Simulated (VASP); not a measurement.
Set up this calculation in VASP 6.6.1, as the native input.

- Task: single point
- Functional: r2SCAN
- Dispersion: D3(BJ)
- Potentials or basis: VASP PAW PBE potentials, release 64 (O, H, F)
- Cutoff: 520 eV
- k mesh: 1 × 1 × 1
- Occupations: fermi-dirac, width 0.05 eV
- Spin: no spin polarisation
- Dipole correction: no
- Further INCAR settings: LREAL = Auto; ALGO = Normal; EDIFF = 1e-06; NBANDS = 44

System: H13O6F.

```xyz
20
Lattice="5.9814 0.0000 0.0000 0.0000 5.9814 0.0000 0.0000 0.0000 5.9814" Properties=species:S:1:pos:R:3 pbc="T T T"
O     1.4109    0.0842    3.5981
O     3.2553    4.1223    4.2063
O    -0.2635    4.0083    5.8890
O     2.7518    2.1929   -0.0546
O     1.6726    5.4061    1.0154
O     4.9946    6.7912    6.7029
H     1.6693    0.9779    3.7582
H     1.3597   -0.0659    2.6313
H     2.5959    4.8287    4.0880
H     3.3450    3.6860    3.3360
H    -0.8002    4.3160    5.0676
H    -0.3136    3.0529    5.8369
H     2.8450    2.5159    0.8684
H     2.8876    3.0041   -0.6210
H     1.7489    6.2644    0.5486
H     1.1711    4.8371    0.4025
H     4.2141    6.9314    6.1072
H     4.9898    5.8616    6.8847
H     4.4768    1.5617    1.8958
F     3.9644    2.1168    2.5690
```

One way to write it, as run:

POSCAR

```
H13O6F
1.0
    5.9814240000      0.0000000000      0.0000000000
    0.0000000000      5.9814240000      0.0000000000
    0.0000000000      0.0000000000      5.9814240000
O H F
6 13 1
Direct
    0.2358802854      0.0140769155      0.6015457189
    0.5442349514      0.6891837128      0.7032271914
   -0.0440530549      0.6701247061      0.9845481611
    0.4600576719      0.3666183838     -0.0091282611
    0.2796324086      0.9038148775      0.1697589069
    0.8350185508      1.1353818087      1.1206194378
    0.2790807005      0.1634894968      0.6283119204
    0.2273204508     -0.0110174433      0.4399119675
    0.4339936443      0.8072826805      0.6834492923
    0.5592313804      0.6162412161      0.5577267219
   -0.1337808522      0.7215673057      0.8472230024
   -0.0524289868      0.5103968553      0.9758378607
    0.4756392458      0.4206189028      0.1451828193
    0.4827612956      0.5022382630     -0.1038214312
    0.2923885683      1.0473091358      0.0917172901
    0.1957894976      0.8086870284      0.0672916683
    0.7045312287      1.1588210433      1.0210277686
    0.8342160663      0.9799673121      1.1510135379
    0.7484505362      0.2610916732      0.3169479375
    0.6627853167      0.3538956610      0.4294963875
```

INCAR.step1

```
SYSTEM = H13O6F
PREC = Accurate
ENCUT = 520
ISMEAR = -1
SIGMA = 0.05
LREAL = Auto
LASPH = .TRUE.
NELM = 100
NBANDS = 44
GGA = PE
ALGO = Normal
EDIFF = 1E-4
LWAVE = .TRUE.
LCHARG = .FALSE.
```

INCAR.step2

```
SYSTEM = H13O6F
PREC = Accurate
ENCUT = 520
EDIFF = 1E-6
ISMEAR = -1
SIGMA = 0.05
LREAL = Auto
LASPH = .TRUE.
NELM = 100
ALGO = Normal
ISIF = 2
LWAVE = .FALSE.
LCHARG = .FALSE.
METAGGA = R2SCAN
LMIXTAU = .TRUE.
IVDW = 12
VDW_S6 = 1.0
VDW_S8 = 0.78981345
VDW_A1 = 0.49484001
VDW_A2 = 5.73083694
NBANDS = 44
ISTART = 1
```

KPOINTS

```
regular mesh
0
G
  1 1 1
  0 0 0
```

Potentials or basis: VASP PAW PBE potentials, release 64 (O, H, F).

Run with:

```bash
$ cat potpaw_PBE.64/O/POTCAR potpaw_PBE.64/H/POTCAR potpaw_PBE.64/F/POTCAR > POTCAR
$ cp INCAR.step1 INCAR
$ mpirun -np 1 vasp_gam > vasp.out
$ cp INCAR.step2 INCAR
$ mpirun -np 1 vasp_gam > vasp.out
```

It gave:

```json
{
  "Pressure": "-1.1 GPa",
  "Largest force": "2.631 eV/Å",
  "Dispersion energy per atom": "-0.015 eV"
}
```

Caveat: the k points lie up to 1.05 Å⁻¹ apart, too coarse for converged energies, forces and pressures; the PAW data sets were made with another functional, which shifts forces and pressure a little.

It took 70 s on 1 thread of Intel Xeon 8481C (shared host), peak memory 0.33 GiB.
